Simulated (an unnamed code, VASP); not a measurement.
# LiF: VASP beside the unnamed code

Contents of INCAR:

```
ALGO = Normal ; EDIFF = 1E-6
EDIFFG = -0.04 ; ENCUT = 600
GGA = PE ; IBRION = 2
ISIF = 3 ; ISMEAR = 0
LASPH = True ; LCHARG = False
LREAL = False ; LWAVE = False
NELM = 80 ; NSW = 90
PREC = Accurate ; SIGMA = 0.1
```

KPOINTS

```
k-points
0
Gamma
  10 10 10
```

File POSCAR:

```
LiF
1.0
   -1.2575715400      1.2575715400      2.1664640000
    1.2575715400     -1.2575715400      2.1664640000
    1.2575715400      1.2575715400     -2.1664640000
Li F
1 1
Direct
    0.2919075800      0.2919075800      0.0000000000
    0.7080924200      0.7080924200      0.0000000000
```

Input for the unnamed code:

```yaml
crystal:
  lattice:
    - [-1.25757154, 1.25757154, 2.166464]
    - [1.25757154, -1.25757154, 2.166464]
    - [1.25757154, 1.25757154, -2.166464]
  atoms:
    - { symbol: Li, position: [0.29190758, 0.29190758, 0.0] }
    - { symbol: F, position: [0.70809242, 0.70809242, 0.0] }
basis:
  ecutwfc: 420
kpoints:
  mp_grid: { grid: [10, 10, 10] }
hamiltonian:
  xc: pbe
scf:
  occupations: { method: gaussian, width: 0.1 }
  lower_state_search: "off"
output:
  forces: true
  stress: true
  eigenvalues: true
relax:
  adjacent_minimum: "off"
  f_tol: 0.04
  max_steps: 70
  cell: { stress_tol: 0.4 }
```

Alike in both runs: task relaxation of cell and atoms; functional PBE; k mesh 10 × 10 × 10; occupations gaussian, width 0.1 eV; no spin polarisation.

|  | VASP | unnamed code |
| --- | --- | --- |
| version | VASP 6.6.1 | unnamed code |
| potentials or method | VASP PAW PBE potentials, release 64 (Li_sv, F), cutoff 600 eV | scalar-relativistic, plane waves, PAW |
| valence electrons in the cell | 10 | 10 |

```tsv
	VASP	unnamed code	unnamed code less VASP
gap on the k mesh at the Fermi level, each at its own relaxed structure (eV)	8.95	8.83	-0.122
relaxed volume (Å³/atom)	8.31	8.41	+0.104
relaxed length of the cell vector where the two differ most in proportion (Å)	2.869	2.877	+0.0085
```

Noted on VASP's run: the cutoff is under 1.25 times that of the potentials, so the pressure is a little rough; the volume moved by over 15 %.

Cost of the runs:

|  | VASP | unnamed code |
| --- | --- | --- |
| wall time | not given | 27 s |
| run on | 1 core | 1 thread |
| processor | Intel Xeon Platinum 8488C (Sapphire Rapids) | Arm Neoverse V1 |
| launch command | `mpirun -np 1 vasp_std > vasp.out` | `dft run input.yaml --threads 1 --pin off --max-ram 2560MiB --backend cpu --events-out ev --progress --plain --runs-dir out` |

Each time is that of a single run on a host shared with other jobs, which can slow it. The unnamed code's time covers its whole relaxation, of 13 steps. The unnamed code was a development build. These times show the scale of the cost.
